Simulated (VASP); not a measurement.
# Pt in VASP: a series of runs

Runs on Pt. Level: PBEsol. Tasks: single point.

Program: VASP 6.6.1. These are calculated values, not measurements. Logs are shortened: lines on timing, memory, paths and dates and some standing lists are left out, and cuts for length are marked.

### 1 The cell of the first run

The cell holds a slab with vacuum, 5 atoms: a = 2.771 Å, b = 2.771 Å, c = 23.838 Å, α = 90.00°, β = 90.00°, γ = 90.00°.

### 2 Single point, PBEsol

Input file INCAR:

```
SYSTEM = Pt
PREC = Accurate
ENCUT = 520
EDIFF = 1E-7
ISMEAR = -1
SIGMA = 0.08
LREAL = .False.
LASPH = .True.
NELM = 100
ALGO = Normal
ISIF = 2
LWAVE = .False.
LCHARG = .False.
LDIPOL = .True.
IDIPOL = 3
DIPOL = 0.5 0.5 0.500
GGA = PS
NBANDS = 33
```

Input file KPOINTS:

```
Automatic mesh
0
Gamma
  13 13 1
  0 0 0
```

Input file POSCAR:

```
Pt
1.0
    2.7712080012      0.0000000000      0.0000000000
    0.0000000000      2.7712080012      0.0000000000
    0.0000000000      0.0000000000     23.8382000000
Pt
5
Direct
    0.0000000000      0.0000000000      0.3355966501
    0.5000000000      0.5000000000      0.4177983248
    0.0000000000      0.0000000000      0.5000000000
    0.5000000000      0.5000000000      0.5822016752
    0.0000000000      0.0000000000      0.6644033499
```

Potentials or basis: VASP PAW PBE potentials, release 64 (Pt).

On the command line:

```bash
> cat potpaw_PBE.64/Pt/POTCAR > POTCAR
> mpirun -np 1 vasp_std > vasp.out
```

OUTCAR:

```text
SYSTEM = Pt
   PREC = Accurate
   ENCUT = 520
   EDIFF = 1E-7
   ISMEAR = -1
   LREAL = .False.
   LASPH = .True.
   NELM = 100
   ISIF = 2
   GGA = PS

 ion  position               nearest neighbor table
   1  0.000  0.000  0.336-   2 2.77   2 2.77   2 2.77   2 2.77
   2  0.500  0.500  0.418-   1 2.77   1 2.77   1 2.77   1 2.77   3 2.77   3 2.77   3 2.77   3 2.77

   3  0.000  0.000  0.500-   2 2.77   4 2.77   2 2.77   4 2.77   2 2.77   4 2.77   2 2.77   4 2.77

   4  0.500  0.500  0.582-   5 2.77   5 2.77   5 2.77   5 2.77   3 2.77   3 2.77   3 2.77   3 2.77

   5  0.000  0.000  0.664-   4 2.77   4 2.77   4 2.77   4 2.77

  LATTYP: Found a simple tetragonal cell.
 ALAT       =     2.7712080012
 C/A-ratio  =     8.6020969879

  Lattice vectors:

 A1 = (   2.7712080012,   0.0000000000,   0.0000000000)
 A2 = (   0.0000000000,   2.7712080012,   0.0000000000)
 A3 = (   0.0000000000,   0.0000000000,  23.8382000000)

Analysis of symmetry for initial positions (statically):
=====================================================================
 Subroutine PRICEL returns:
 Original cell was already a primitive cell.

 Routine SETGRP: Setting up the symmetry group for a
 simple tetragonal supercell.

 Subroutine GETGRP returns: Found 16 space group operations
 (whereof 16 operations were pure point group operations)
 out of a pool of 16 trial point group operations.

The static configuration has the point symmetry D_4h.

Analysis of symmetry for dynamics (positions and initial velocities):
=====================================================================
 Subroutine PRICEL returns:
 Original cell was already a primitive cell.

 Routine SETGRP: Setting up the symmetry group for a
 simple tetragonal supercell.

 Subroutine GETGRP returns: Found 16 space group operations
 (whereof 16 operations were pure point group operations)
 out of a pool of 16 trial point group operations.

The dynamic configuration has the point symmetry D_4h.

 Subroutine INISYM returns: Found 16 space group operations
 (whereof 16 operations are pure point group operations),
 and found     1 'primitive' translations

----------------------------------------------------------------------------------------

                                     Primitive cell

  volume of cell :     183.0677

  direct lattice vectors                    reciprocal lattice vectors
     2.771208001  0.000000000  0.000000000     0.360853462  0.000000000  0.000000000
     0.000000000  2.771208001  0.000000000     0.000000000  0.360853462  0.000000000
     0.000000000  0.000000000 23.838200000     0.000000000  0.000000000  0.041949476

  length of vectors
     2.771208001  2.771208001 23.838200000     0.360853462  0.360853462  0.041949476

  position of ions in fractional coordinates (direct lattice)
     0.000000000  0.000000000  0.335596650
     0.500000000  0.500000000  0.417798325
     0.000000000  0.000000000  0.500000000
     0.500000000  0.500000000  0.582201675
     0.000000000  0.000000000  0.664403350

  ion indices of the primitive-cell ions
   primitive index   ion index
                 1           1
                 2           2
                 3           3
                 4           4
                 5           5

----------------------------------------------------------------------------------------

 KPOINTS: Automatic mesh

Automatic generation of k-mesh.
 Grid dimensions read from file:
 generate k-points for:   13   13    1

 Generating k-lattice:

  Cartesian coordinates                     Fractional coordinates (reciprocal lattice)
     0.027757959  0.000000000  0.000000000     0.076923077  0.000000000  0.000000000
     0.000000000  0.027757959  0.000000000     0.000000000  0.076923077  0.000000000
     0.000000000  0.000000000  0.041949476     0.000000000  0.000000000  1.000000000

  Length of vectors
     0.027757959  0.027757959  0.041949476

  Shift w.r.t. Gamma in fractional coordinates (k-lattice)
     0.000000000  0.000000000  0.000000000

 Subroutine IBZKPT returns following result:
 ===========================================

 Found     28 irreducible k-points:

 Following reciprocal coordinates:
            Coordinates               Weight
  0.000000  0.000000  0.000000      1.000000
  0.076923  0.000000  0.000000      4.000000
  0.153846  0.000000  0.000000      4.000000
  0.230769  0.000000  0.000000      4.000000
  0.307692  0.000000  0.000000      4.000000
  0.384615  0.000000  0.000000      4.000000
[... 16 lines left out ...]
  0.307692  0.307692  0.000000      4.000000
  0.384615  0.307692  0.000000      8.000000
 [... further k-points ...]
   k-points           NKPTS =     28   k-points in BZ     NKDIM =     28   number of bands    NBANDS=     33
   number of dos      NEDOS =    301   number of ions     NIONS =      5
   total plane-waves  NPLWV = 103680
   dimension x,y,z NGX =    24 NGY =   24 NGZ =  180
   dimension x,y,z NGXF=    48 NGYF=   48 NGZF=  360
   ions per type =               5
   NGX,Y,Z   is equivalent  to a cutoff of  14.40, 14.40, 12.55 a.u.
   NGXF,Y,Z  is equivalent  to a cutoff of  28.80, 28.80, 25.11 a.u.
 SYSTEM =  Pt
   PREC   = accura    normal or accurate (medium, high low for compatibility)
   ISTART =      0    job   : 0-new  1-cont  2-samecut
   ICHARG =      2    charge: 1-file 2-atom 10-const
   ISPIN  =      1    spin polarized calculation?
   LNONCOLLINEAR =      F non collinear calculations
   LSORBIT =      F    spin-orbit coupling
   LASPH  =      T    aspherical Exc in radial PAW
   ENCUT  =  520.0 eV  38.22 Ry    6.18 a.u.   5.15  5.15 44.32*2*pi/ulx,y,z
   NELM   =    100;   NELMIN=  2; NELMDL= -5     # of ELM steps
   EDIFF  = 0.1E-06   stopping-criterion for ELM
   LREAL  =      F    real-space projection
   EDIFFG = 0.1E-05   stopping-criterion for IOM
   NSW    =      0    number of steps for IOM
   IBRION =     -1    ionic relax: 0-MD 1-quasi-New 2-CG
   NFREE  =      0    steps in history (QN), initial steepest desc. (CG)
   ISIF   =      2    stress and relaxation
   ISYM   =      2    0-nonsym 1-usesym 2-fastsym
   POTIM  = 0.5000    time-step for ionic-motion
   TEBEG  =    0.0;   TEEND  =   0.0 temperature during run
   PSTRESS=    0.0 pullay stress
   NELECT =      50.0000    total number of electrons
   NUPDOWN=      -1.0000    fix difference up-down
   EMIN   =  10.00;   EMAX   =-10.00  energy-range for DOS
   EFERMI =   0.00;   METHOD = LEGACY
   ISMEAR =    -1;   SIGMA  =   0.08  broadening in eV -4-tet -1-fermi 0-gaus
   EFERMI_NEDOS =   21; number of points for ismear=-14 and -15
   IALGO  =     38    algorithm
   IMIX   =      4    mixing-type and parameters
     AMIX     =   0.40;   BMIX     =  1.00
     AMIX_MAG =   1.60;   BMIX_MAG =  1.00
  volume/ion in A,a.u.               =      36.61       247.08
  Fermi-wavevector in a.u.,A,eV,Ry     =   1.062171  2.007211 15.350179  1.128206
  Thomas-Fermi vector in A             =   2.197612
   LORBIT       =      0    0 simple, 1 ext, 2 COOP (PROOUT), +10 PAW based schemes
   GGA     = PS    functional components
   LHFCALC =     F    Hartree Fock is set to
   AEXX    =    0.0000 exact exchange contribution
   IVDW    =     0    specifies the selected vdW correction
   LEPSILON=     F    determine dielectric tensor
   LRPA    =     F    only Hartree local field effects (RPA)
 non-spin polarized calculation
  energy-cutoff  :      520.00
  volume of cell :      183.07
 maximum number of plane-waves:      4960
 NGX is ok and might be reduce to    24

 number of electron      49.9999996 magnetization

 dipolmoment           0.000000      0.000000     -0.000000 electrons x Angstroem

 Free energy of the ion-electron system (eV)
  ---------------------------------------------------
  ext. energy  EPLUGINS =         0.00000000
  ---------------------------------------------------
  free energy    TOTEN  =       -32.73060571 eV

  energy without entropy =      -32.54258944  energy(sigma->0) =      -32.63659758

 E-fermi :   1.1241     XC(G=0):  -6.4027

 val. band max:        1.1222969624   @ k =   0.3846   0.0769   0.0000
 cond. band min:       1.1279220105   @ k =   0.4615   0.3846   0.0000
 fundamental gap:      0.0056250481
 Fermi energy:         1.1241061183

 k-point     1 :       0.0000    0.0000    0.0000
  band No.  band energies     occupation
      1      -8.7032      2.00000
      2      -7.3546      2.00000
      3      -6.0260      2.00000
      4      -5.4421      2.00000
      5      -5.3349      2.00000
      6      -5.1629      2.00000
[... 25 lines left out ...]
     32       6.7266      0.00000
     33       7.0821      0.00000

 k-point     2 :       0.0769    0.0000    0.0000
  band No.  band energies     occupation
      1      -8.5507      2.00000
      2      -7.2211      2.00000
      3      -5.9070      2.00000
      4      -5.3300      2.00000
      5      -5.2332      2.00000
      6      -5.0427      2.00000
[... 25 lines left out ...]
     32       6.8411      0.00000
     33       7.2127      0.00000

 k-point     3 :       0.1538    0.0000    0.0000
  band No.  band energies     occupation
      1      -8.1142      2.00000
      2      -6.8659      2.00000
      3      -5.6465      2.00000
      4      -5.0834      2.00000
      5      -4.8846      2.00000
      6      -4.8278      2.00000
[... 25 lines left out ...]
     32       7.1780      0.00000
     33       7.6084      0.00000

 k-point     4 :       0.2308    0.0000    0.0000
  band No.  band energies     occupation
      1      -7.4609      2.00000
      2      -6.4323      2.00000
      3      -5.4534      2.00000
      4      -4.8375      2.00000
      5      -4.6820      2.00000
      6      -4.3087      2.00000
[... 673 lines left out ...]
     32       6.6292      0.00000
     33       8.3003      0.00000

 k-point    23 :       0.3077    0.3077    0.0000
  band No.  band energies     occupation
      1      -5.4253      2.00000
      2      -4.6214      2.00000
      3      -4.5376      2.00000
      4      -4.5175      2.00000
      5      -4.3319      2.00000
      6      -4.0909      2.00000
[... 25 lines left out ...]
     32       9.1181      0.00000
     33       9.6204      0.00000

 k-point    24 :       0.3846    0.3077    0.0000
  band No.  band energies     occupation
      1      -5.2887      2.00000
      2      -4.8931      2.00000
      3      -4.8011      2.00000
      4      -4.7332      2.00000
      5      -4.2522      2.00000
      6      -4.2299      2.00000
[... 25 lines left out ...]
     32       8.2514      0.00000
     33       9.6099      0.00000

 [... further k-points ...]

------------------------ aborting loop because EDIFF is reached ----------------------------------------

 vacuum level on the upper side and lower side of the slab       (xc-potential included)        -0.088        -0.088

  FORCE on cell =-STRESS in cart. coord.  units (eV):
  Direction    XX          YY          ZZ          XY          YZ          ZX
  --------------------------------------------------------------------------------------
  -------------------------------------------------------------------------------------
  Total       -5.0149455     -5.0149455     -2.1525014      0.0000000     -0.0000000      0.0000000
  in kB      -43.8899507    -43.8899507    -18.8383260      0.0000000     -0.0000000      0.0000000
  external PRESSURE =     -35.5394092 kB  Pullay stress =       0.0000000 kB

 VOLUME and BASIS-vectors are now :
 -----------------------------------------------------------------------------
  energy-cutoff  :      520.00
  volume of cell :      183.07
      direct lattice vectors                 reciprocal lattice vectors
     2.771208001  0.000000000  0.000000000     0.360853462  0.000000000  0.000000000
     0.000000000  2.771208001  0.000000000     0.000000000  0.360853462  0.000000000
     0.000000000  0.000000000 23.838200000     0.000000000  0.000000000  0.041949476

 POSITION                                       TOTAL-FORCE (eV/Angst)
 -----------------------------------------------------------------------------------
      0.00000      0.00000      8.00002         0.000000      0.000000      0.402905
      1.38560      1.38560      9.95956        -0.000000      0.000000     -0.271891
      0.00000      0.00000     11.91910         0.000000      0.000000      0.000000
      1.38560      1.38560     13.87864         0.000000     -0.000000      0.271891
      0.00000      0.00000     15.83818         0.000000      0.000000     -0.402905
 -----------------------------------------------------------------------------------
    total drift:                                0.000000     -0.000000     -0.000000

  FREE ENERGIE OF THE ION-ELECTRON SYSTEM (eV)
  ---------------------------------------------------
  free  energy   TOTEN  =       -32.7306057091 eV

  energy  without entropy=      -32.5425894441  energy(sigma->0) =      -32.63659758

 vacuum level on the upper side and lower side of the slab         6.845         6.845
```

Run time: 2.6 min. Hardware: 1 thread of Intel Xeon 6975P-C (Granite Rapids), shared host; peak memory 0.36 GiB.

Results:

```yaml
Free_energy: -32.7306 eV
Largest_force: 0.403 eV/Å
Band_gap_on_the_k_mesh: zero (bands 25 and 26 overlap by 1.44 eV)
```

Forces in eV/Å, atoms in the order of the input:
```
Pt   0.000  0.000  0.403
Pt   0.000  0.000 -0.272
Pt   0.000  0.000  0.000
Pt   0.000  0.000  0.272
Pt   0.000  0.000 -0.403
```

Caveat: the PAW data sets were made with another functional, which shifts forces and pressure a little; spin-orbit coupling is left out, which moves the levels of the heavy elements.

### 3 Single point, PBEsol

Edit INCAR of step 2 so:

```diff
@@ -3,3 +3,3 @@
 ENCUT = 520
-EDIFF = 1E-7
+EDIFF = 1E-6
 ISMEAR = -1
```

Input file KPOINTS:

```
regular mesh
0
Gamma
  13 13 1
  0 0 0
```

Input file POSCAR:

```
Pt
1.0
    2.7712080012      0.0000000000      0.0000000000
    0.0000000000      2.7712080012      0.0000000000
    0.0000000000      0.0000000000     23.8382000000
Pt
5
Direct
    0.0000000000      0.0000000000      0.3382467083
    0.5000000000      0.5000000000      0.4182364288
    0.0000000000      0.0000000000      0.5000000000
    0.5000000000      0.5000000000      0.5817635707
    0.0000000000      0.0000000000      0.6617532922
```

Potentials or basis: VASP PAW PBE potentials, release 64 (Pt).

On the command line:

```bash
> cat potpaw_PBE.64/Pt/POTCAR > POTCAR
> mpirun -np 1 vasp_std > vasp.out
```

Run time: 2.2 min. Hardware: 1 thread of Intel Xeon 6975P-C (Granite Rapids), shared host; peak memory 0.36 GiB.

The run converged. Its results:

```yaml
Free_energy: -32.7548 eV
Largest_force: 0.015 eV/Å
Band_gap_on_the_k_mesh: zero (bands 25 and 26 overlap by 1.38 eV)
```

Forces in eV/Å, atoms in the order of the input:
```
Pt   0.000  0.000  0.015
Pt   0.000  0.000  0.000
Pt   0.000  0.000  0.000
Pt   0.000  0.000  0.000
Pt   0.000  0.000 -0.015
```

Levels at points of the mesh, in eV from the Fermi level:
```tsv
k point	band 23	band 24	band 25	band 26	band 27	band 28
(0.00, 0.00, 0.00)	-0.60	-0.40	-0.40	0.00	0.12	0.32
```

Caveat: the PAW data sets were made with another functional, which shifts forces and pressure a little; spin-orbit coupling is left out, which moves the levels of the heavy elements.

### 4 Single point, PBEsol

Input file INCAR:

```
PREC = Accurate ; ENCUT = 520
EDIFF = 1E-6 ; ISMEAR = -1
SIGMA = 0.08 ; LREAL = F
LASPH = T ; NELM = 100
ALGO = Normal ; ISIF = 2
LWAVE = F ; LCHARG = T
LDIPOL = T ; IDIPOL = 3
DIPOL = 0.5 0.5 0.500 ; GGA = PS
LELF = T ; LVHAR = T
LVACPOTAV = T ; EFIELD = -0.1
NBANDS = 33
```

Input file KPOINTS:

```
Automatic mesh
0
Gamma
  13 13 1
```

POSCAR is that of step 3.

On the command line:

```bash
> cat potpaw_PBE.64/Pt/POTCAR > POTCAR
> mpirun -np 1 vasp_std > vasp.out
```

Run time: 3.7 min. Hardware: 1 thread of Intel Xeon 6975P-C (Granite Rapids), shared host; peak memory 0.36 GiB.

Results (log left out):

* Free energy: -32.7570 eV
* Largest force: 0.015 eV/Å
* Band gap on the k mesh: zero (bands 25 and 26 overlap by 1.38 eV)

Forces in eV/Å, atoms in the order of the input:
```
Pt   0.000  0.000  0.013
Pt   0.000  0.000  0.000
Pt   0.000  0.000  0.002
Pt   0.000  0.000  0.000
Pt   0.000  0.000 -0.015
```

Levels at points of the mesh, in eV from the Fermi level:
```
           k point  band 23  band 24  band 25  band 26  band 27  band 28
(0.00, 0.00, 0.00)    -0.60    -0.40    -0.40     0.00     0.12     0.32
```

Caveat: the PAW data sets were made with another functional, which shifts forces and pressure a little; spin-orbit coupling is left out, which moves the levels of the heavy elements.

### 5 The runs side by side

| cell | electric field (eV/Å) | gap on the mesh (eV) | largest force (eV/Å) |
| --- | --- | --- | --- |
| as given, atomic positions A | - | none | 0.40 |
| as given, atomic positions B | - | none | 0.01 |
| as given, atomic positions B | -0.1 eV/Å | none | 0.01 |

Alike in all rows: task single point; level PBEsol; potentials or basis VASP PAW PBE potentials, release 64 (Pt); no spin polarisation; k mesh 13 × 13 × 1; cutoff (eV) 520; smearing fermi-dirac 0.08 eV.

Caveats: the PAW data sets were made with another functional, which shifts forces and pressure a little; spin-orbit coupling is left out, which moves the levels of the heavy elements.

Total energies depend on the potentials used, so only differences within one code and one set of settings carry meaning.
